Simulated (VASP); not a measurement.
# AlN (P6_3mc) in VASP: single point with PBEsol

Aim: the single point of AlN with PBEsol.

All numbers are computed with VASP 6.6.1; they aren't measurements. Logs are shortened: lines on timing, memory, paths and dates and some standing lists are left out, and cuts for length are marked.

### 1 The cell of the first run

It takes space group P6_3mc (No. 186, hexagonal). Conventional cell: a = 3.114 Å, b = 3.114 Å, c = 4.984 Å, α = 90.00°, β = 90.00°, γ = 120.00°. Al (site symmetry 3m) has 4 N at 1.89 to 1.90 Å within 2.5 Å. N (site symmetry 3m) has 4 Al at 1.89 to 1.90 Å within 2.5 Å.

### 2 Single point, PBEsol

Input file INCAR:

```
ALGO = Normal ; EDIFF = 1E-6
ENCUT = 520 ; GGA = PS
ISIF = 2 ; ISMEAR = -1
ISYM = 0 ; LASPH = T
LCHARG = F ; LREAL = Auto
LWAVE = F ; NBANDS = 246
NELM = 80 ; PREC = Accurate
SIGMA = 0.05
```

Input file KPOINTS:

```
Automatic mesh
0
Gamma
  1 1 1
  0.25 0.25 0.25
```

Input file POSCAR:

```
AlN
1.0
    9.3414480000      0.0000000000      0.0000000000
    0.0000000000     10.7865750000      0.0000000000
    0.0000000000      0.0000000000      9.9670570000
Al N
48 48
Direct
    0.1666670000      0.0833330000      0.2485000000
    0.1666670000      0.0833330000      0.7485000000
    0.0000000000      0.3333330000      0.2485000000
    0.0000000000      0.3333330000      0.7485000000
    0.5000000000      0.0833330000      0.2485000000
    0.5000000000      0.0833330000      0.7485000000
    0.3333330000      0.3333330000      0.2485000000
    0.3333330000      0.3333330000      0.7485000000
    0.1666670000      0.5833330000      0.2485000000
    0.1666670000      0.5833330000      0.7485000000
    0.0000000000      0.8333330000      0.2485000000
    0.0000000000      0.8333330000      0.7485000000
    0.8333330000      0.0833330000      0.2485000000
    0.8333330000      0.0833330000      0.7485000000
    0.6666670000      0.3333330000      0.2485000000
    0.6666670000      0.3333330000      0.7485000000
    0.5000000000      0.5833330000      0.2485000000
    0.5000000000      0.5833330000      0.7485000000
    0.3333330000      0.8333330000      0.2485000000
    0.3333330000      0.8333330000      0.7485000000
    0.8333330000      0.5833330000      0.2485000000
    0.8333330000      0.5833330000      0.7485000000
    0.6666670000      0.8333330000      0.2485000000
    0.6666670000      0.8333330000      0.7485000000
    0.0000000000      0.1666670000      0.4985000000
    0.0000000000      0.1666670000      0.9985000000
    0.3333330000      0.1666670000      0.4985000000
    0.3333330000      0.1666670000      0.9985000000
    0.1666670000      0.4166670000      0.4985000000
    0.1666670000      0.4166670000      0.9985000000
    0.0000000000      0.6666670000      0.4985000000
    0.0000000000      0.6666670000      0.9985000000
    0.6666670000      0.1666670000      0.4985000000
    0.6666670000      0.1666670000      0.9985000000
    0.5000000000      0.4166670000      0.4985000000
    0.5000000000      0.4166670000      0.9985000000
    0.3333330000      0.6666670000      0.4985000000
    0.3333330000      0.6666670000      0.9985000000
    0.1666670000      0.9166670000      0.4985000000
    0.1666670000      0.9166670000      0.9985000000
    0.8333330000      0.4166670000      0.4985000000
    0.8333330000      0.4166670000      0.9985000000
    0.6666670000      0.6666670000      0.4985000000
    0.6666670000      0.6666670000      0.9985000000
    0.5000000000      0.9166670000      0.4985000000
    0.5000000000      0.9166670000      0.9985000000
    0.8333330000      0.9166670000      0.4985000000
    0.8333330000      0.9166670000      0.9985000000
    0.0000000000      0.1666670000      0.1895000000
    0.0000000000      0.1666670000      0.6895000000
    0.3333330000      0.1666670000      0.1895000000
    0.3333330000      0.1666670000      0.6895000000
    0.1666670000      0.4166670000      0.1895000000
    0.1666670000      0.4166670000      0.6895000000
    0.0000000000      0.6666670000      0.1895000000
    0.0000000000      0.6666670000      0.6895000000
    0.6666670000      0.1666670000      0.1895000000
    0.6666670000      0.1666670000      0.6895000000
    0.5000000000      0.4166670000      0.1895000000
    0.5000000000      0.4166670000      0.6895000000
    0.3333330000      0.6666670000      0.1895000000
    0.3333330000      0.6666670000      0.6895000000
    0.1666670000      0.9166670000      0.1895000000
    0.1666670000      0.9166670000      0.6895000000
    0.8333330000      0.4166670000      0.1895000000
    0.8333330000      0.4166670000      0.6895000000
    0.6666670000      0.6666670000      0.1895000000
    0.6666670000      0.6666670000      0.6895000000
    0.5000000000      0.9166670000      0.1895000000
    0.5000000000      0.9166670000      0.6895000000
    0.8333330000      0.9166670000      0.1895000000
    0.8333330000      0.9166670000      0.6895000000
    0.1666670000      0.0833330000      0.4395000000
    0.1666670000      0.0833330000      0.9395000000
    0.0000000000      0.3333330000      0.4395000000
    0.0000000000      0.3333330000      0.9395000000
    0.5000000000      0.0833330000      0.4395000000
    0.5000000000      0.0833330000      0.9395000000
    0.3333330000      0.3333330000      0.4395000000
    0.3333330000      0.3333330000      0.9395000000
    0.1666670000      0.5833330000      0.4395000000
    0.1666670000      0.5833330000      0.9395000000
    0.0000000000      0.8333330000      0.4395000000
    0.0000000000      0.8333330000      0.9395000000
    0.8333330000      0.0833330000      0.4395000000
    0.8333330000      0.0833330000      0.9395000000
    0.6666670000      0.3333330000      0.4395000000
    0.6666670000      0.3333330000      0.9395000000
    0.5000000000      0.5833330000      0.4395000000
    0.5000000000      0.5833330000      0.9395000000
    0.3333330000      0.8333330000      0.4395000000
    0.3333330000      0.8333330000      0.9395000000
    0.8333330000      0.5833330000      0.4395000000
    0.8333330000      0.5833330000      0.9395000000
    0.6666670000      0.8333330000      0.4395000000
    0.6666670000      0.8333330000      0.9395000000
```

Potentials or basis: VASP PAW PBE potentials, release 64 (Al, N).

Started as:

```bash
cat potpaw_PBE.64/Al/POTCAR potpaw_PBE.64/N/POTCAR > POTCAR
mpirun -np 1 vasp_std > vasp.out
```

OUTCAR:

```text
EDIFF = 1E-6
   ENCUT = 520
   GGA = PS
   ISIF = 2
   ISMEAR = -1
   ISYM = 0
   LASPH = T
   LREAL = Auto
   NELM = 80
   PREC = Accurate

 ion  position               nearest neighbor table
   1  0.167  0.083  0.248-  63 1.89  51 1.89  49 1.89  73 1.90  39 3.07  40 3.07  27 3.07  28 3.07
                            25 3.07  26 3.07   7 3.11  19 3.11   5 3.11  11 3.11   3 3.11  13 3.11
   2  0.167  0.083  0.748-  64 1.89  52 1.89  50 1.89  74 1.90  39 3.07  40 3.07  27 3.07  28 3.07
                            25 3.07  26 3.07   8 3.11  20 3.11   6 3.11  12 3.11   4 3.11  14 3.11
   3  0.000  0.333  0.248-  49 1.89  53 1.89  65 1.89  75 1.90  25 3.07  26 3.07  29 3.07  30 3.07
                            41 3.07  42 3.07   7 3.11  15 3.11   1 3.11  21 3.11   9 3.11  13 3.11
   4  0.000  0.333  0.748-  50 1.89  54 1.89  66 1.89  76 1.90  25 3.07  26 3.07  29 3.07  30 3.07
                            41 3.07  42 3.07   8 3.11  16 3.11   2 3.11  22 3.11  10 3.11  14 3.11
   5  0.500  0.083  0.248-  69 1.89  57 1.89  51 1.89  77 1.90  45 3.07  46 3.07  33 3.07  34 3.07
                            27 3.07  28 3.07   1 3.11  13 3.11  19 3.11  23 3.11   7 3.11  15 3.11
   6  0.500  0.083  0.748-  70 1.89  58 1.89  52 1.89  78 1.90  45 3.07  46 3.07  33 3.07  34 3.07
                            27 3.07  28 3.07   2 3.11  14 3.11  20 3.11  24 3.11   8 3.11  16 3.11
   7  0.333  0.333  0.248-  51 1.89  53 1.89  59 1.89  79 1.90  27 3.07  28 3.07  29 3.07  30 3.07
                            35 3.07  36 3.07   1 3.11   9 3.11   3 3.11   5 3.11  17 3.11  15 3.11
   8  0.333  0.333  0.748-  52 1.89  54 1.89  60 1.89  80 1.90  27 3.07  28 3.07  29 3.07  30 3.07
                            35 3.07  36 3.07   2 3.11  10 3.11   4 3.11   6 3.11  18 3.11  16 3.11
   9  0.167  0.583  0.248-  53 1.89  61 1.89  55 1.89  81 1.90  29 3.07  30 3.07  37 3.07  38 3.07
[... 125 lines left out ...]
  95  0.667  0.833  0.440-  43 1.89  47 1.89  45 1.89  23 1.90
  96  0.667  0.833  0.940-  44 1.89  48 1.89  46 1.89  24 1.90

IMPORTANT INFORMATION: All symmetrisations will be switched off!
NOSYMM: (Re-)initialisation of all symmetry stuff for point group C_1.

----------------------------------------------------------------------------------------

                                     Primitive cell

  volume of cell :    1004.3029

  direct lattice vectors                    reciprocal lattice vectors
     9.341448000  0.000000000  0.000000000     0.107049785  0.000000000  0.000000000
     0.000000000 10.786575000  0.000000000     0.000000000  0.092707834  0.000000000
     0.000000000  0.000000000  9.967057000     0.000000000  0.000000000  0.100330519

  length of vectors
     9.341448000 10.786575000  9.967057000     0.107049785  0.092707834  0.100330519

  position of ions in fractional coordinates (direct lattice)
     0.166667000  0.083333000  0.248500000
     0.166667000  0.083333000  0.748500000
     0.000000000  0.333333000  0.248500000
     0.000000000  0.333333000  0.748500000
     0.500000000  0.083333000  0.248500000
     0.500000000  0.083333000  0.748500000
[... 88 lines left out ...]
     0.666667000  0.833333000  0.439500000
     0.666667000  0.833333000  0.939500000

  ion indices of the primitive-cell ions
   primitive index   ion index
                 1           1
                 2           2
                 3           3
                 4           4
                 5           5
                 6           6
[... 88 lines left out ...]
                95          95
                96          96

----------------------------------------------------------------------------------------

 KPOINTS: Automatic mesh
[... 33 lines left out ...]
   dimension x,y,z NGXF=   140 NGYF=  160 NGZF=  160
   ions per type =              48  48
   NGX,Y,Z   is equivalent  to a cutoff of  12.46, 12.33, 13.34 a.u.
   NGXF,Y,Z  is equivalent  to a cutoff of  24.92, 24.66, 26.69 a.u.
 SYSTEM =  unknown system
   PREC   = accura    normal or accurate (medium, high low for compatibility)
   ISTART =      0    job   : 0-new  1-cont  2-samecut
   ICHARG =      2    charge: 1-file 2-atom 10-const
   ISPIN  =      1    spin polarized calculation?
   LNONCOLLINEAR =      F non collinear calculations
   LSORBIT =      F    spin-orbit coupling
   LASPH  =      T    aspherical Exc in radial PAW
   ENCUT  =  520.0 eV  38.22 Ry    6.18 a.u.  17.37 20.06 18.53*2*pi/ulx,y,z
   NELM   =     80;   NELMIN=  2; NELMDL= -5     # of ELM steps
   EDIFF  = 0.1E-05   stopping-criterion for ELM
   LREAL  =      T    real-space projection
   EDIFFG = 0.1E-04   stopping-criterion for IOM
   NSW    =      0    number of steps for IOM
   IBRION =     -1    ionic relax: 0-MD 1-quasi-New 2-CG
   NFREE  =      0    steps in history (QN), initial steepest desc. (CG)
   ISIF   =      2    stress and relaxation
   ISYM   =      0    0-nonsym 1-usesym 2-fastsym
   POTIM  = 0.5000    time-step for ionic-motion
   TEBEG  =    0.0;   TEEND  =   0.0 temperature during run
   PSTRESS=    0.0 pullay stress
   NELECT =     384.0000    total number of electrons
   NUPDOWN=      -1.0000    fix difference up-down
   EMIN   =  10.00;   EMAX   =-10.00  energy-range for DOS
   EFERMI =   0.00;   METHOD = LEGACY
   ISMEAR =    -1;   SIGMA  =   0.05  broadening in eV -4-tet -1-fermi 0-gaus
   EFERMI_NEDOS =   21; number of points for ismear=-14 and -15
   IALGO  =     38    algorithm
   IMIX   =      4    mixing-type and parameters
     AMIX     =   0.40;   BMIX     =  1.00
     AMIX_MAG =   1.60;   BMIX_MAG =  1.00
  volume/ion in A,a.u.               =      10.46        70.60
  Fermi-wavevector in a.u.,A,eV,Ry     =   1.188220  2.245411 19.209626  1.411868
  Thomas-Fermi vector in A             =   2.324355
   LORBIT       =      0    0 simple, 1 ext, 2 COOP (PROOUT), +10 PAW based schemes
   GGA     = PS    functional components
   LHFCALC =     F    Hartree Fock is set to
   AEXX    =    0.0000 exact exchange contribution
   IVDW    =     0    specifies the selected vdW correction
   LEPSILON=     F    determine dielectric tensor
   LRPA    =     F    only Hartree local field effects (RPA)
 non-spin polarized calculation
  energy-cutoff  :      520.00
  volume of cell :     1004.30
 maximum number of plane-waves:     27045
 NGX is ok and might be reduce to    70

 number of electron     383.9999991 magnetization

 Free energy of the ion-electron system (eV)
  ---------------------------------------------------
  ext. energy  EPLUGINS =         0.00000000
  ---------------------------------------------------
  free energy    TOTEN  =      -751.51979148 eV

  energy without entropy =     -751.51979148  energy(sigma->0) =     -751.51979148

 E-fermi :   7.0776     XC(G=0): -11.0993

 val. band max:        5.8500227680   @ k =   0.2500  -0.2500  -0.2500
 cond. band min:      10.9207890558   @ k =   0.2500  -0.2500  -0.2500
 fundamental gap:      5.0707662878
 Fermi energy:         7.0776074085

 k-point     1 :       0.2500    0.2500    0.2500
  band No.  band energies     occupation
      1      -8.9345      2.00000
      2      -8.5532      2.00000
      3      -8.4774      2.00000
      4      -8.4326      2.00000
      5      -8.1240      2.00000
      6      -8.0918      2.00000
[... 817 lines left out ...]
    203      11.8849      0.00000
    204      11.8963      0.00000
 [bands above 204 left out]

------------------------ aborting loop because EDIFF is reached ----------------------------------------

  FORCE on cell =-STRESS in cart. coord.  units (eV):
  Direction    XX          YY          ZZ          XY          YZ          ZX
  --------------------------------------------------------------------------------------
  -------------------------------------------------------------------------------------
  Total       -0.2416502     -0.0298822     -0.1187944      0.0000026     -0.0000176      0.0000060
  in kB       -0.3855077     -0.0476714     -0.1895142      0.0000041     -0.0000280      0.0000096
  external PRESSURE =      -0.2075644 kB  Pullay stress =       0.0000000 kB

 VOLUME and BASIS-vectors are now :
 -----------------------------------------------------------------------------
  energy-cutoff  :      520.00
  volume of cell :     1004.30
      direct lattice vectors                 reciprocal lattice vectors
     9.341448000  0.000000000  0.000000000     0.107049785  0.000000000  0.000000000
     0.000000000 10.786575000  0.000000000     0.000000000  0.092707834  0.000000000
     0.000000000  0.000000000  9.967057000     0.000000000  0.000000000  0.100330519

 POSITION                                       TOTAL-FORCE (eV/Angst)
 -----------------------------------------------------------------------------------
      1.55691      0.89888      2.47681         0.004567      0.001260      0.000189
      1.55691      0.89888      7.46034         0.004543      0.001247      0.000112
      0.00000      3.59552      2.47681         0.000001      0.003286      0.001066
      0.00000      3.59552      7.46034         0.000030      0.003296      0.001034
      4.67072      0.89888      2.47681         0.000005      0.003377      0.001089
      4.67072      0.89888      7.46034        -0.000014      0.003339      0.001090
[... 88 lines left out ...]
      6.22764      8.98881      4.38052         0.000154     -0.000591     -0.000367
      6.22764      8.98881      9.36405         0.000155     -0.000586     -0.000368
 -----------------------------------------------------------------------------------
    total drift:                                0.000003     -0.000006     -0.041748

  FREE ENERGIE OF THE ION-ELECTRON SYSTEM (eV)
  ---------------------------------------------------
  free  energy   TOTEN  =      -751.5197914846 eV

  energy  without entropy=     -751.5197914845  energy(sigma->0) =     -751.51979148
```

It took 31 min on 1 thread of Intel Xeon Platinum 8259CL at 2.50GHz (Skylake/Cascade Lake), shared host; peak memory 1.2 GiB.

What came out:

- Free energy: -751.5198 eV
- Pressure: 0.0 GPa
- Largest force: 0.005 eV/Å
- Band gap on the k mesh: 5.07 eV

Forces in eV/Å, atoms in the order of the input:
```
Al   0.005  0.001  0.000
Al   0.005  0.001  0.000
Al   0.000  0.003  0.001
Al   0.000  0.003  0.001
Al   0.000  0.003  0.001
Al   0.000  0.003  0.001
Al  -0.005  0.001  0.000
Al  -0.005  0.001  0.000
Al   0.005  0.001  0.000
Al   0.004  0.001  0.000
Al   0.000  0.003  0.001
Al   0.000  0.003  0.001
Al  -0.005  0.001  0.000
Al  -0.005  0.001  0.000
Al   0.005  0.001  0.000
Al   0.005  0.001  0.000
Al   0.000  0.003  0.001
Al   0.000  0.003  0.001
Al  -0.005  0.001  0.000
Al  -0.005  0.001  0.000
Al  -0.005  0.001  0.000
Al  -0.005  0.001  0.000
Al   0.005  0.001  0.000
Al   0.005  0.001  0.000
Al   0.000 -0.003  0.001
Al   0.000 -0.003  0.001
Al  -0.005 -0.001  0.000
Al  -0.004 -0.001  0.000
Al   0.005 -0.001  0.000
Al   0.005 -0.001  0.000
Al   0.000 -0.003  0.001
Al   0.000 -0.003  0.001
Al   0.004 -0.001  0.000
Al   0.004 -0.001  0.000
Al   0.000 -0.003  0.001
Al   0.000 -0.003  0.001
Al  -0.005 -0.001  0.000
Al  -0.005 -0.001  0.000
Al   0.005 -0.001  0.000
Al   0.005 -0.001  0.000
Al  -0.005 -0.001  0.000
Al  -0.005 -0.001  0.000
Al   0.005 -0.001  0.000
Al   0.005 -0.001  0.000
Al   0.000 -0.003  0.001
Al   0.000 -0.003  0.001
Al  -0.005 -0.001  0.000
Al  -0.005 -0.001  0.000
N    0.000  0.001 -0.001
N    0.000  0.001 -0.001
N    0.000  0.001  0.000
N    0.000  0.001  0.000
N    0.000  0.001  0.000
N    0.000  0.001  0.000
N    0.000  0.001 -0.001
N    0.000  0.001 -0.001
N    0.000  0.001  0.000
N    0.000  0.001  0.000
N    0.000  0.001 -0.001
N    0.000  0.001 -0.001
N    0.000  0.001  0.000
N    0.000  0.001  0.000
N    0.000  0.001  0.000
N    0.000  0.001  0.000
N    0.000  0.001  0.000
N    0.000  0.001  0.000
N    0.000  0.001  0.000
N    0.000  0.001  0.000
N    0.000  0.001 -0.001
N    0.000  0.001 -0.001
N    0.000  0.001  0.000
N    0.000  0.001  0.000
N    0.000 -0.001  0.000
N    0.000 -0.001  0.000
N    0.000 -0.001 -0.001
N    0.000 -0.001 -0.001
N    0.000 -0.001 -0.001
N    0.000 -0.001 -0.001
N    0.000 -0.001  0.000
N    0.000 -0.001  0.000
N    0.000 -0.001  0.000
N    0.000 -0.001  0.000
N    0.000 -0.001 -0.001
N    0.000 -0.001 -0.001
N    0.000 -0.001  0.000
N    0.000 -0.001  0.000
N    0.000 -0.001  0.000
N    0.000 -0.001  0.000
N    0.000 -0.001 -0.001
N    0.000 -0.001 -0.001
N    0.000 -0.001  0.000
N    0.000 -0.001  0.000
N    0.000 -0.001  0.000
N    0.000 -0.001  0.000
N    0.000 -0.001  0.000
N    0.000 -0.001  0.000
```

Caveat: the PAW data sets were made with another functional, which shifts forces and pressure a little; a shifted mesh leaves out Γ, where band edges can lie. A k mesh can miss the band edges.
